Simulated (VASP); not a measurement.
# Sr2Li3Mo (P6/mmm) in VASP: a series of runs, part 2 of 2

VASP 6.6.1. Earlier steps stand in the parts before.

## Step 3: Single point, PBE

This run uses another cell than the first one, of 19.27 Å³/atom.

Contents of INCAR:

```
SYSTEM = Sr2Li3Mo
PREC     = Accurate       ! precision mode
ENCUT    = 520            ! plane-wave cutoff, eV
EDIFF    = 1E-6           ! SCF threshold, eV
ISMEAR   = 0              ! smearing method
SIGMA    = 0.1            ! smearing width, eV
LREAL    = .False.        ! projectors in reciprocal space
LASPH    = .True.         ! aspherical terms in the spheres
NELM     = 80             ! most SCF steps
ALGO     = Normal         ! electronic algorithm
ISIF     = 2              ! what is computed and relaxed
LWAVE    = .False.        ! write WAVECAR
LCHARG   = .True.         ! write CHGCAR
GGA      = PE             ! functional
LELF     = .True.         ! ELF
LVHAR    = .True.       
NBANDS   = 30             ! bands
```

Contents of KPOINTS:

```
Automatic mesh
0
Gamma
  6 6 4
  0 0 0
```

Contents of POSCAR:

```
Sr2Li3Mo
1.0
    5.4315105700      0.0000000000      0.0000000000
   -2.7157552900      4.7038261400      0.0000000000
    0.0000000000      0.0000000000      4.5260758800
Li Sr Mo
3 2 1
Direct
    0.5000000000      0.0000000000      0.5000000000
    0.0000000000      0.5000000000      0.5000000000
    0.5000000000      0.5000000000      0.5000000000
    0.3333333300      0.6666666700      0.0000000000
    0.6666666700      0.3333333300      0.0000000000
    0.0000000000      0.0000000000      0.0000000000
```

Potentials or basis: VASP PAW PBE potentials, release 64 (Li_sv, Sr_sv, Mo_sv).

Launch:

```sh
$ cat potpaw_PBE.64/Li_sv/POTCAR potpaw_PBE.64/Sr_sv/POTCAR potpaw_PBE.64/Mo_sv/POTCAR > POTCAR
$ mpirun -np 1 vasp_std > vasp.out
```

OUTCAR:

```text
SYSTEM = Sr2Li3Mo
   PREC = Accurate
   ENCUT = 520
   EDIFF = 1E-6
   ISMEAR = 0
   LREAL = .False.
   LASPH = .True.
   NELM = 80
   ISIF = 2
   GGA = PE

 ion  position               nearest neighbor table
   1  0.500  0.000  0.500-   4 2.75   5 2.75   4 2.75   5 2.75
   2  0.000  0.500  0.500-   4 2.75   5 2.75   4 2.75   5 2.75
   3  0.500  0.500  0.500-   4 2.75   5 2.75   4 2.75   5 2.75
   4  0.333  0.667  0.000-   2 2.75   2 2.75   1 2.75   1 2.75   3 2.75   3 2.75   5 3.14   6 3.14
                             5 3.14   6 3.14   6 3.14   5 3.14
   5  0.667  0.333  0.000-   2 2.75   2 2.75   1 2.75   1 2.75   3 2.75   3 2.75   4 3.14   6 3.14
                             4 3.14   6 3.14   6 3.14   4 3.14
   6  0.000  0.000  0.000-   4 3.14   5 3.14   5 3.14   4 3.14   5 3.14   4 3.14

  LATTYP: Found a hexagonal cell.
 ALAT       =     5.4315105700
 C/A-ratio  =     0.8332996542

  Lattice vectors:

 A1 = (   5.4315105700,   0.0000000000,   0.0000000000)
 A2 = (  -2.7157552900,   4.7038261400,   0.0000000000)
 A3 = (   0.0000000000,   0.0000000000,   4.5260758800)

Analysis of symmetry for initial positions (statically):
=====================================================================
 Subroutine PRICEL returns:
 Original cell was already a primitive cell.

 Routine SETGRP: Setting up the symmetry group for a
 hexagonal supercell.

 Subroutine GETGRP returns: Found 24 space group operations
 (whereof 24 operations were pure point group operations)
 out of a pool of 24 trial point group operations.

The static configuration has the point symmetry D_6h.

Analysis of symmetry for dynamics (positions and initial velocities):
=====================================================================
 Subroutine PRICEL returns:
 Original cell was already a primitive cell.

 Routine SETGRP: Setting up the symmetry group for a
 hexagonal supercell.

 Subroutine GETGRP returns: Found 24 space group operations
 (whereof 24 operations were pure point group operations)
 out of a pool of 24 trial point group operations.

[... 126 lines left out ...]
  Fermi-wavevector in a.u.,A,eV,Ry     =   1.177244  2.224668 18.856354  1.385903
  Thomas-Fermi vector in A             =   2.313594
   LORBIT       =      0    0 simple, 1 ext, 2 COOP (PROOUT), +10 PAW based schemes
   GGA     = PE    functional components
   LHFCALC =     F    Hartree Fock is set to
   AEXX    =    0.0000 exact exchange contribution
   IVDW    =     0    specifies the selected vdW correction
   LEPSILON=     F    determine dielectric tensor
   LRPA    =     F    only Hartree local field effects (RPA)
 non-spin polarized calculation
 Gauss-broadening in eV      SIGMA  =   0.10
  energy-cutoff  :      520.00
  volume of cell :      115.64
 maximum number of plane-waves:      3144
   NGX = 21   NGY = 21   NGZ = 17

 number of electron      43.0000017 magnetization

 Free energy of the ion-electron system (eV)
  ---------------------------------------------------
  ext. energy  EPLUGINS =         0.00000000
  ---------------------------------------------------
  free energy    TOTEN  =       -12.21688734 eV

  energy without entropy =      -12.18933512  energy(sigma->0) =      -12.20311123

 E-fermi :   4.0745     XC(G=0):  -9.5644

 val. band max:        4.0235280536   @ k =   0.0000   0.0000   0.2500
 cond. band min:       4.0829712651   @ k =   0.1667  -0.0000   0.2500
 fundamental gap:      0.0594432114
 Fermi energy:         4.0745454065

 k-point     1 :       0.0000    0.0000    0.0000
  band No.  band energies     occupation
      1     -56.0883      2.00000
      2     -42.4971      2.00000
      3     -42.4608      2.00000
      4     -42.4608      2.00000
      5     -31.1049      2.00000
      6     -30.8166      2.00000
[... 682 lines left out ...]
     29       7.1384      0.00000
     30       8.0229      0.00000

------------------------ aborting loop because EDIFF is reached ----------------------------------------

  FORCE on cell =-STRESS in cart. coord.  units (eV):
  Direction    XX          YY          ZZ          XY          YZ          ZX
  --------------------------------------------------------------------------------------
  -------------------------------------------------------------------------------------
  Total        6.4190336      6.4190336     12.4288169     -0.0000000      0.0000000     -0.0000000
  in kB       88.9378257     88.9378259    172.2053551     -0.0000001      0.0000000     -0.0000000
  external PRESSURE =     116.6936689 kB  Pullay stress =       0.0000000 kB

 VOLUME and BASIS-vectors are now :
 -----------------------------------------------------------------------------
  energy-cutoff  :      520.00
  volume of cell :      115.64
      direct lattice vectors                 reciprocal lattice vectors
     5.431510570  0.000000000  0.000000000     0.184110845  0.106296446  0.000000000
    -2.715755290  4.703826140  0.000000000     0.000000000  0.212592891  0.000000000
     0.000000000  0.000000000  4.526075880     0.000000000  0.000000000  0.220941943

 POSITION                                       TOTAL-FORCE (eV/Angst)
 -----------------------------------------------------------------------------------
      2.71576      0.00000      2.26304         0.000000     -0.000000      0.000000
     -1.35788      2.35191      2.26304         0.000000     -0.000000      0.000000
      1.35788      2.35191      2.26304         0.000000     -0.000000      0.000000
     -0.00000      3.13588      0.00000         0.000000     -0.000000      0.000000
      2.71576      1.56794      0.00000        -0.000000      0.000000      0.000000
      0.00000      0.00000      0.00000         0.000000     -0.000000      0.000000
 -----------------------------------------------------------------------------------
    total drift:                                0.000000     -0.000000     -0.000000

  FREE ENERGIE OF THE ION-ELECTRON SYSTEM (eV)
  ---------------------------------------------------
  free  energy   TOTEN  =       -12.2168873371 eV

  energy  without entropy=      -12.1893351164  energy(sigma->0) =      -12.20311123
```

It took 66 s on 1 thread of Intel Xeon 8481C, shared host; peak memory 0.27 GiB.

Results:

| Quantity | Value |
| --- | --- |
| Free energy | -12.2169 eV |
| Band gap on the k mesh | zero (an odd number of electrons rules out a gap without spin polarisation) |

Caveat: the cutoff is under 1.25 times the usual one of these potentials, so pressure, stress and relaxed cells hold a basis-set (Pulay) error.

The gap in the log of VASP goes by the Fermi energy; the results here count the filled bands.